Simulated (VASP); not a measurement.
Runs of VASP 6.6.1 on Zn. The structure is that of space group P6_3/mmc (No. 194), or close to it. The cells are those of the table. 

| cell | k mesh | gap on the mesh (eV) | pressure (GPa) |
| --- | --- | --- | --- |
| a = 2.585, b = 2.585, c = 9.668 Å, angles 90.0, 90.0, 120.0°, 4 atoms | 18 × 18 × 5 | none | (b) |
| a = 2.658, b = 2.658, c = 9.940 Å, angles 90.0, 90.0, 120.0°, 4 atoms | 18 × 18 × 5 | none | 0.4 |
| a = 2.658, b = 2.658, c = 9.940 Å, angles 90.0, 90.0, 120.0°, 4 atoms | 13 × 13 × 4 | none | 0.3 |
| a = 2.622, b = 2.622, c = 9.806 Å, angles 90.0, 90.0, 120.0°, 4 atoms | 18 × 18 × 5 | none | 3.7 |
| a = 2.547, b = 2.547, c = 9.526 Å, angles 90.0, 90.0, 120.0°, 4 atoms | 18 × 18 × 5 | none | (a) |

Alike in all rows: task single point; level PBE; potentials or basis VASP PAW PBE potentials, release 64 (Zn); no spin polarisation; cutoff (eV) 520; smearing fermi-dirac 0.1 eV.

Q: Estimate the missing entries.

A: (a) 13.7; (b) 8.1.

Caveats: the cell stands under pressure (at least some runs).

A gap of «none» marks levels without a gap at the run's occupations.

Run times: 5 timed runs behind this (PBE single point; inputs of 4 atoms) took 2.4 to 5.6 min of wall time each (median 4.5 min), on one MPI rank of AMD EPYC 9755. Launch command: `mpirun -np 1 vasp_std > vasp.out`. The hosts were shared, so the times are rough.
